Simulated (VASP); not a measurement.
A run of VASP 6.6.1:

File INCAR:

```
PREC = Accurate
ENCUT = 520
EDIFF = 1E-6
ISMEAR = -1
SIGMA = 0.02
LREAL = Auto
LASPH = T
NELM = 80
ALGO = Normal
ISIF = 2
LWAVE = F
LCHARG = F
GGA = PE
NBANDS = 86
```

KPOINTS

```
Automatic mesh
0
Gamma
  2 2 2
```

File POSCAR:

```
GaAs
1.0
    6.6573374308      0.0000000000      0.0000000000
    0.0000000000      6.6573374308      0.0000000000
    0.0000000000      0.0000000000      6.6573374308
Ga As
8 8
Direct
   -0.0087740783      0.0036462024      0.0067167994
    0.0015509203      0.0002771378      0.4956449984
    0.0011241732      0.4941996758      0.0091913623
    0.0049010585      0.4833178479      0.4972140941
    0.4933176415      0.0003803322     -0.0093001144
    0.5039004009      0.0031769458      0.4939910338
    0.4993089256      0.5028915891      0.0037822929
    0.4977452374      0.4981119005      0.5008961968
    0.2532109898      0.2468851875      0.2524075154
    0.2492194541      0.2489095704      0.7495778984
    0.2516979224      0.7606156444      0.2512249105
    0.2520285350      0.7588832702      0.7503840765
    0.7467225526      0.2532404310      0.2498836836
    0.7421579650      0.2545268311      0.7635935617
    0.7508267460      0.7414291451      0.2426572210
    0.7605812463      0.7485369417      0.7420047506
```

Potentials or basis: VASP PAW PBE potentials, release 64 (Ga_d, As).

Command:

```sh
$ cat potpaw_PBE.64/Ga_d/POTCAR potpaw_PBE.64/As/POTCAR > POTCAR
$ mpirun -np 1 vasp_std > vasp.out
```

Hardware: 1 thread of Intel(R) Xeon(R) 6975P-C (Granite Rapids) (shared host).

How long does it take, and how much memory?

It took 2.5 min on 1 thread of Intel(R) Xeon(R) 6975P-C (Granite Rapids), with other jobs on the host, peak memory 0.41 GiB. Counts: scf iterations 15, k points 8.
